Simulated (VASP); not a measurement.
# TiWSe2S2 (an interface model) in VASP: single point with PBEsol

Aim: the single point of TiWSe2S2 (an interface model) with PBEsol.

Everything below comes from runs of VASP 6.6.1. Logs are shortened: lines on timing, memory, paths and dates and some standing lists are left out, and cuts for length are marked.

## Step 1: The cell of the first run

The cell holds layers of an interface, 6 atoms: a = 3.312 Å, b = 3.312 Å, c = 24.820 Å, α = 90.00°, β = 90.00°, γ = 120.00°.

## Step 2: Single point, PBEsol

INCAR

```
PREC = Accurate
ENCUT = 400
EDIFF = 1E-6
ISMEAR = 0
SIGMA = 0.04
LREAL = False
LASPH = True
NELM = 120
ALGO = Normal
ISIF = 2
LWAVE = False
LCHARG = False
LDIPOL = True
IDIPOL = 3
DIPOL = 0.5 0.5 0.505
GGA = PS
NBANDS = 34
GGA_COMPAT = False
NELMDL = -8
```

KPOINTS

```
Automatic mesh
0
Gamma
  12 12 1
```

POSCAR

```
TiWSe2S2
1.0
    3.3115607902      0.0000000000      0.0000000000
   -1.6557803951      2.8678957705      0.0000000000
    0.0000000000      0.0000000000     24.8200000000
Se W S Ti
2 1 2 1
Direct
    0.6666666667      0.3333333333      0.3118886649
    0.6666666667      0.3333333333      0.4455591043
    0.3333333333      0.6666666667      0.3786777720
    0.3333333333      0.6666666667      0.5732418244
    0.0000000000      0.0000000000      0.6894162848
    0.6666666667      0.3333333333      0.6314339161
```

Potentials or basis: VASP PAW PBE potentials, release 64 (Se, W_sv, S, Ti_sv).

Command:

```bash
$ cat potpaw_PBE.64/Se/POTCAR potpaw_PBE.64/W_sv/POTCAR potpaw_PBE.64/S/POTCAR potpaw_PBE.64/Ti_sv/POTCAR > POTCAR
$ mpirun -np 1 vasp_std > vasp.out
```

OUTCAR:

```text
PREC = Accurate
   ENCUT = 400
   EDIFF = 1E-6
   ISMEAR = 0
   LREAL = False
   LASPH = True
   NELM = 120
   ISIF = 2
   GGA = PS
   NELMDL = -8

 ion  position               nearest neighbor table
   1  0.667  0.333  0.312-   3 2.53   3 2.53   3 2.53
   2  0.667  0.333  0.446-   3 2.53   3 2.53   3 2.53
   3  0.333  0.667  0.379-   1 2.53   1 2.53   1 2.53   2 2.53   2 2.53   2 2.53
   4  0.333  0.667  0.573-   6 2.40   6 2.40   6 2.40
   5  0.000  0.000  0.689-   6 2.39   6 2.39   6 2.39
   6  0.667  0.333  0.631-   5 2.39   5 2.39   5 2.39   4 2.40   4 2.40   4 2.40

  LATTYP: Found a hexagonal cell.
 ALAT       =     3.3115607902
 C/A-ratio  =     7.4949552711

  Lattice vectors:

 A1 = (   3.3115607902,   0.0000000000,   0.0000000000)
 A2 = (  -1.6557803951,   2.8678957705,   0.0000000000)
 A3 = (   0.0000000000,   0.0000000000,  24.8200000000)

Analysis of symmetry for initial positions (statically):
=====================================================================
 Subroutine PRICEL returns:
 Original cell was already a primitive cell.

 Routine SETGRP: Setting up the symmetry group for a
 hexagonal supercell.

 Subroutine GETGRP returns: Found  6 space group operations
 (whereof  6 operations were pure point group operations)
 out of a pool of 24 trial point group operations.

The static configuration has the point symmetry C_3v.

Analysis of symmetry for dynamics (positions and initial velocities):
=====================================================================
 Subroutine PRICEL returns:
 Original cell was already a primitive cell.

 Routine SETGRP: Setting up the symmetry group for a
 hexagonal supercell.

 Subroutine GETGRP returns: Found  6 space group operations
 (whereof  6 operations were pure point group operations)
 out of a pool of 24 trial point group operations.

The dynamic configuration has the point symmetry C_3v.

 Subroutine INISYM returns: Found  6 space group operations
 (whereof  6 operations are pure point group operations),
 and found     1 'primitive' translations

----------------------------------------------------------------------------------------

                                     Primitive cell

  volume of cell :     235.7208

  direct lattice vectors                    reciprocal lattice vectors
     3.311560790  0.000000000  0.000000000     0.301972412  0.174343853  0.000000000
    -1.655780395  2.867895771  0.000000000     0.000000000  0.348687707  0.000000000
     0.000000000  0.000000000 24.820000000     0.000000000  0.000000000  0.040290089

  length of vectors
     3.311560790  3.311560790 24.820000000     0.348687707  0.348687707  0.040290089

  position of ions in fractional coordinates (direct lattice)
     0.666666667  0.333333333  0.311888665
     0.666666667  0.333333333  0.445559104
     0.333333333  0.666666667  0.378677772
     0.333333333  0.666666667  0.573241824
     0.000000000  0.000000000  0.689416285
     0.666666667  0.333333333  0.631433916

  ion indices of the primitive-cell ions
   primitive index   ion index
                 1           1
                 2           2
                 3           3
                 4           4
                 5           5
                 6           6

----------------------------------------------------------------------------------------

 KPOINTS: Automatic mesh

Automatic generation of k-mesh.
 Grid dimensions read from file:
 generate k-points for:   12   12    1

 Generating k-lattice:

  Cartesian coordinates                     Fractional coordinates (reciprocal lattice)
     0.025164368  0.014528654  0.000000000     0.083333333  0.000000000  0.000000000
     0.000000000  0.029057309  0.000000000     0.000000000  0.083333333  0.000000000
     0.000000000  0.000000000  0.040290089     0.000000000  0.000000000  1.000000000

  Length of vectors
     0.029057309  0.029057309  0.040290089

  Shift w.r.t. Gamma in fractional coordinates (k-lattice)
     0.000000000  0.000000000  0.000000000

 Subroutine IBZKPT returns following result:
 ===========================================

 Found     19 irreducible k-points:

 Following reciprocal coordinates:
            Coordinates               Weight
  0.000000  0.000000  0.000000      1.000000
  0.083333  0.000000  0.000000      6.000000
  0.166667  0.000000  0.000000      6.000000
  0.250000  0.000000  0.000000      6.000000
  0.333333  0.000000  0.000000      6.000000
  0.416667  0.000000  0.000000      6.000000
[... 11 lines left out ...]
  0.333333  0.250000  0.000000     12.000000
  0.333333  0.333333  0.000000      2.000000
   k-points           NKPTS =     19   k-points in BZ     NKDIM =     19   number of bands    NBANDS=     34
   number of dos      NEDOS =    301   number of ions     NIONS =      6
   total plane-waves  NPLWV =  93312
   dimension x,y,z NGX =    24 NGY =   24 NGZ =  162
   dimension x,y,z NGXF=    48 NGYF=   48 NGZF=  324
   ions per type =               2   1   2   1
   NGX,Y,Z   is equivalent  to a cutoff of  12.05, 12.05, 10.85 a.u.
   NGXF,Y,Z  is equivalent  to a cutoff of  24.10, 24.10, 21.70 a.u.
 SYSTEM =  unknown system
   PREC   = accura    normal or accurate (medium, high low for compatibility)
   ISTART =      0    job   : 0-new  1-cont  2-samecut
   ICHARG =      2    charge: 1-file 2-atom 10-const
   ISPIN  =      1    spin polarized calculation?
   LNONCOLLINEAR =      F non collinear calculations
   LSORBIT =      F    spin-orbit coupling
   LASPH  =      T    aspherical Exc in radial PAW
   ENCUT  =  400.0 eV  29.40 Ry    5.42 a.u.   5.40  5.40 40.48*2*pi/ulx,y,z
   NELM   =    120;   NELMIN=  2; NELMDL= -8     # of ELM steps
   EDIFF  = 0.1E-05   stopping-criterion for ELM
   LREAL  =      F    real-space projection
   EDIFFG = 0.1E-04   stopping-criterion for IOM
   NSW    =      0    number of steps for IOM
   IBRION =     -1    ionic relax: 0-MD 1-quasi-New 2-CG
   NFREE  =      0    steps in history (QN), initial steepest desc. (CG)
   ISIF   =      2    stress and relaxation
   ISYM   =      2    0-nonsym 1-usesym 2-fastsym
   POTIM  = 0.5000    time-step for ionic-motion
   TEBEG  =    0.0;   TEEND  =   0.0 temperature during run
   PSTRESS=    0.0 pullay stress
   NELECT =      50.0000    total number of electrons
   NUPDOWN=      -1.0000    fix difference up-down
   EMIN   =  10.00;   EMAX   =-10.00  energy-range for DOS
   EFERMI =   0.00;   METHOD = LEGACY
   ISMEAR =     0;   SIGMA  =   0.04  broadening in eV -4-tet -1-fermi 0-gaus
   EFERMI_NEDOS =   21; number of points for ismear=-14 and -15
   IALGO  =     38    algorithm
   IMIX   =      4    mixing-type and parameters
     AMIX     =   0.40;   BMIX     =  1.00
     AMIX_MAG =   1.60;   BMIX_MAG =  1.00
  volume/ion in A,a.u.               =      39.29       265.12
  Fermi-wavevector in a.u.,A,eV,Ry     =   0.976335  1.845006 12.969483  0.953230
  Thomas-Fermi vector in A             =   2.106946
   LORBIT       =      0    0 simple, 1 ext, 2 COOP (PROOUT), +10 PAW based schemes
   GGA     = PS    functional components
   LHFCALC =     F    Hartree Fock is set to
   AEXX    =    0.0000 exact exchange contribution
   IVDW    =     0    specifies the selected vdW correction
   LEPSILON=     F    determine dielectric tensor
   LRPA    =     F    only Hartree local field effects (RPA)
 non-spin polarized calculation
 Gauss-broadening in eV      SIGMA  =   0.04
  energy-cutoff  :      400.00
  volume of cell :      235.72
 maximum number of plane-waves:      4365
 NGX is ok and might be reduce to    24
   NGX = 11   NGY = 11   NGZ = 81

 dipolmoment           0.000000      0.000000     -0.001111 electrons x Angstroem

 number of electron      49.9999993 magnetization

 dipolmoment           0.000000      0.000000      0.028248 electrons x Angstroem

 Free energy of the ion-electron system (eV)
  ---------------------------------------------------
  ext. energy  EPLUGINS =         0.00000000
  ---------------------------------------------------
  free energy    TOTEN  =       -44.32797927 eV

  energy without entropy =      -44.32684555  energy(sigma->0) =      -44.32741241

 E-fermi :   0.0444     XC(G=0):  -5.6992

 val. band max:        0.0182181547   @ k =   0.5000   0.0000   0.0000
 cond. band min:       0.0573323828   @ k =   0.3333   0.3333   0.0000
 fundamental gap:      0.0391142281
 Fermi energy:         0.0443820027

 k-point     1 :       0.0000    0.0000    0.0000
  band No.  band energies     occupation
      1     -73.9219      2.00000
      2     -57.1307      2.00000
      3     -38.1513      2.00000
      4     -38.0500      2.00000
      5     -38.0500      2.00000
      6     -33.4895      2.00000
[... 26 lines left out ...]
     33       3.9486      0.00000
     34       3.9486      0.00000

 k-point     2 :       0.0833    0.0000    0.0000
  band No.  band energies     occupation
      1     -73.9213      2.00000
      2     -57.1294      2.00000
      3     -38.1484      2.00000
      4     -38.0649      2.00000
      5     -38.0535      2.00000
      6     -33.4870      2.00000
[... 26 lines left out ...]
     33       3.6323      0.00000
     34       3.8793      0.00000

 k-point     3 :       0.1667    0.0000    0.0000
  band No.  band energies     occupation
      1     -73.9196      2.00000
      2     -57.1260      2.00000
      3     -38.1406      2.00000
      4     -38.1054      2.00000
      5     -38.0630      2.00000
      6     -33.4803      2.00000
[... 26 lines left out ...]
     33       3.6173      0.00000
     34       3.7754      0.00000
[... 519 lines left out ...]
 k-point    18 :       0.3333    0.2500    0.0000
  band No.  band energies     occupation
      1     -73.9116      2.00000
      2     -57.1103      2.00000
      3     -38.2310      2.00000
      4     -38.1647      2.00000
      5     -38.1047      2.00000
      6     -33.5703      2.00000
[... 26 lines left out ...]
     33       4.0101      0.00000
     34       4.8407      0.00000

 k-point    19 :       0.3333    0.3333    0.0000
  band No.  band energies     occupation
      1     -73.9113      2.00000
      2     -57.1096      2.00000
      3     -38.2144      2.00000
      4     -38.1904      2.00000
      5     -38.1032      2.00000
      6     -33.5478      2.00000
[... 26 lines left out ...]
     33       3.6248      0.00000
     34       5.0005      0.00000

------------------------ aborting loop because EDIFF is reached ----------------------------------------

 vacuum level on the upper side and lower side of the slab       (xc-potential included)        -0.084        -0.608

  FORCE on cell =-STRESS in cart. coord.  units (eV):
  Direction    XX          YY          ZZ          XY          YZ          ZX
  --------------------------------------------------------------------------------------
  -------------------------------------------------------------------------------------
  Total       -0.2982614     -0.2982614      0.1466121      0.0000000      0.0000000      0.0000000
  in kB       -2.0272617     -2.0272617      0.9965117      0.0000000      0.0000000      0.0000000
  external PRESSURE =      -1.0193372 kB  Pullay stress =       0.0000000 kB

 VOLUME and BASIS-vectors are now :
 -----------------------------------------------------------------------------
  energy-cutoff  :      400.00
  volume of cell :      235.72
      direct lattice vectors                 reciprocal lattice vectors
     3.311560790  0.000000000  0.000000000     0.301972412  0.174343853  0.000000000
    -1.655780395  2.867895771  0.000000000     0.000000000  0.348687707  0.000000000
     0.000000000  0.000000000 24.820000000     0.000000000  0.000000000  0.040290089

 POSITION                                       TOTAL-FORCE (eV/Angst)
 -----------------------------------------------------------------------------------
      1.65578      0.95597      7.74108         0.000000     -0.000000     -0.060739
      1.65578      0.95597     11.05878        -0.000000     -0.000000      0.059161
     -0.00000      1.91193      9.39878         0.000000     -0.000000      0.000006
     -0.00000      1.91193     14.22786         0.000000     -0.000000     -0.020035
      0.00000      0.00000     17.11131         0.000000     -0.000000      0.021517
      1.65578      0.95597     15.67219        -0.000000      0.000000      0.000090
 -----------------------------------------------------------------------------------
    total drift:                                0.000000      0.000000      0.000889

  FREE ENERGIE OF THE ION-ELECTRON SYSTEM (eV)
  ---------------------------------------------------
  free  energy   TOTEN  =       -44.3279792744 eV

  energy  without entropy=      -44.3268455455  energy(sigma->0) =      -44.32741241

 vacuum level on the upper side and lower side of the slab         5.485         4.947
```

Run time: 5.6 min. Hardware: 1 thread of Intel Xeon 8481C, shared host; peak memory 0.36 GiB.

Results:

```
Free energy            : -44.3280 eV
Largest force          : 0.061 eV/Å
Band gap on the k mesh : zero (bands 25 and 26 overlap by 0.32 eV)
```

Forces on the atoms (eV/Å):
```
Se   0.000  0.000 -0.061
Se   0.000  0.000  0.059
W    0.000  0.000  0.000
S    0.000  0.000 -0.020
S    0.000  0.000  0.022
Ti   0.000  0.000  0.000
```

Levels at points of the mesh, in eV from the Fermi level:
| k point | band 22 | band 23 | band 24 | band 25 | band 26 | band 27 | band 28 | band 29 |
| --- | --- | --- | --- | --- | --- | --- | --- | --- |
| (0.00, 0.00, 0.00) | -1.25 | -0.09 | 0.29 | 0.29 | 0.60 | 0.60 | 1.16 | 2.98 |
| (0.50, 0.00, 0.00) | -1.97 | -1.21 | -0.95 | -0.92 | -0.03 | 1.81 | 2.27 | 2.39 |

Caveat: the PAW data sets were made with another functional, which shifts forces and pressure a little; spin-orbit coupling is left out, which moves the levels of the heavy elements.

The gap in the log of VASP goes by the Fermi energy; the results here count the filled bands.